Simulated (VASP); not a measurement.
# Mg33S31 (a cell with a defect): single point with HSE06

The system is Mg33S31 (a cell with a defect).

```
S Mg
1.0
    10.36396    0.00000    0.00000
     0.00000   10.36396    0.00000
     0.00000    0.00000   10.36396
S Mg
31 33
Direct
  0.24828 0.99595 0.00367
  0.25115 0.01954 0.49969
  0.25031 0.50006 0.98004
  0.74764 0.99745 0.00238
  0.74657 0.99627 0.50183
  0.74620 0.49819 0.00391
  0.76962 0.50093 0.49960
  0.99948 0.24931 0.00110
  0.00178 0.25160 0.50074
  0.99849 0.74721 0.00355
  0.00004 0.75002 0.50250
  0.49743 0.24839 0.00351
  0.50044 0.24995 0.50255
  0.49584 0.74562 0.00419
  0.48435 0.73407 0.50351
  0.99875 0.99648 0.25236
  0.99950 0.99862 0.75069
  0.99996 0.49715 0.24999
  0.00195 0.49937 0.74802
  0.49603 0.99552 0.25443
  0.49755 0.99647 0.75128
  0.48487 0.49617 0.26467
  0.50021 0.49739 0.75031
  0.24726 0.24974 0.24982
  0.24958 0.25184 0.74804
  0.24633 0.73512 0.26433
  0.24747 0.75008 0.75020
  0.74669 0.24866 0.25239
  0.74888 0.24938 0.75078
  0.74555 0.74570 0.25445
  0.74666 0.74734 0.75126
  0.31155 0.56144 0.43774
  0.99709 0.99850 0.00140
  0.99583 0.00421 0.50149
  0.99532 0.49820 0.99581
  0.01209 0.49935 0.50067
  0.49893 0.99719 0.00266
  0.49991 0.00051 0.50305
  0.49938 0.49684 0.99978
  0.54603 0.48292 0.51755
  0.24850 0.24510 0.99579
  0.24961 0.26194 0.50044
  0.24708 0.74925 0.99996
  0.23294 0.79598 0.51753
  0.74859 0.24695 0.00155
  0.75438 0.24564 0.50146
  0.74720 0.74875 0.00276
  0.75042 0.74955 0.50297
  0.24719 0.99995 0.25036
  0.24861 0.00400 0.75462
  0.23240 0.48214 0.20341
  0.24938 0.49938 0.73774
  0.74757 0.99736 0.25113
  0.74877 0.99860 0.75304
  0.75028 0.49700 0.25058
  0.75413 0.49845 0.75470
  0.99595 0.24576 0.25076
  0.99859 0.24832 0.75146
  0.99501 0.74755 0.25218
  0.99608 0.74921 0.75411
  0.49779 0.24490 0.25217
  0.49952 0.24591 0.75423
  0.49916 0.74908 0.25071
  0.49767 0.74752 0.75491
```

| Item | Value |
| --- | --- |
| Program | VASP 6.6.1 |
| Task | single point |
| Functional | HSE06 |
| Potentials or basis | VASP PAW PBE potentials, release 64 (S, Mg) |
| Cutoff | 400 eV |
| k mesh | 1 × 1 × 1, shifted |
| Occupations | fermi-dirac, width 0.05 eV |
| Spin | no spin polarisation |
| Dipole correction | no |
| Grid for exact exchange (PRECFOCK) | Fast |
| Charge | 2 |
| Further INCAR settings | LREAL = Auto; ALGO = Normal; EDIFF = 1e-06; NBANDS = 164; ISYM = -1; NELECT = 250.0 |
| Share of exact exchange | 0.25 |
| Screening parameter | 0.2079 1/Å |

- Largest force: 0.114 eV/Å

Forces in eV/Å, atoms in the order of the input:
```
S    0.006 -0.001  0.015
S    0.000 -0.098 -0.010
S    0.003  0.009  0.105
S   -0.001  0.001  0.004
S   -0.015 -0.010 -0.002
S   -0.009 -0.002  0.006
S   -0.094 -0.003  0.001
S   -0.002 -0.003  0.001
S    0.005  0.003 -0.010
S    0.012 -0.005 -0.003
S    0.047  0.011 -0.005
S   -0.005  0.009  0.003
S   -0.002  0.042 -0.004
S   -0.011 -0.006  0.008
S   -0.051 -0.040 -0.012
S    0.012  0.001  0.009
S    0.000  0.003 -0.001
S    0.053 -0.001 -0.005
S   -0.005  0.003  0.003
S   -0.014 -0.010  0.009
S   -0.002  0.001 -0.013
S   -0.035  0.011  0.031
S    0.006 -0.003 -0.049
S    0.005  0.042  0.001
S    0.006 -0.005 -0.003
S    0.014 -0.046  0.049
S    0.002  0.003 -0.041
S   -0.002  0.008  0.007
S    0.000 -0.001 -0.002
S   -0.008 -0.006  0.010
S   -0.003 -0.002 -0.012
Mg   0.065  0.070 -0.062
Mg  -0.002 -0.003 -0.001
Mg  -0.008  0.004  0.000
Mg  -0.007  0.005 -0.008
Mg  -0.054 -0.015  0.011
Mg   0.000 -0.003 -0.002
Mg   0.001  0.032  0.002
Mg   0.007  0.002 -0.027
Mg   0.081 -0.026  0.025
Mg  -0.005 -0.008 -0.011
Mg  -0.015 -0.051  0.020
Mg  -0.005  0.001 -0.033
Mg  -0.026  0.079  0.020
Mg   0.003 -0.002 -0.006
Mg   0.008 -0.009  0.003
Mg   0.004 -0.002 -0.008
Mg   0.037  0.005  0.002
Mg  -0.001  0.030  0.000
Mg   0.000  0.011  0.008
Mg  -0.025 -0.019 -0.085
Mg  -0.012 -0.017  0.052
Mg  -0.001  0.001  0.001
Mg  -0.001 -0.002  0.001
Mg   0.026  0.004 -0.006
Mg   0.011  0.002  0.009
Mg   0.000 -0.004 -0.001
Mg   0.000 -0.001  0.003
Mg  -0.008  0.002 -0.002
Mg  -0.005  0.002  0.008
Mg   0.003 -0.010  0.000
Mg  -0.002 -0.004 -0.002
Mg   0.014  0.012 -0.016
Mg   0.007  0.004  0.014
```

Levels at points of the mesh, in eV from the Fermi level:
```tsv
k point	band 121	band 122	band 123	band 124	band 125	band 126	band 127	band 128	band 129	band 130
(0.25, 0.25, 0.25)	-2.48	-2.41	-2.26	-2.22	-1.22	1.73	1.90	2.26	2.49	2.52
```

Run time: 44 min on 1 thread of Intel(R) Xeon(R) Platinum 8375C CPU @ 2.90GHz (Ice Lake), with other jobs on the host, peak memory 0.99 GiB.

Caveat: the cell carries a net charge on a neutralising background, which shifts energy and pressure; the cell is charged against a uniform background, so pressure and absolute levels hang on convention; the PAW data sets were made with another functional, which shifts forces and pressure a little.
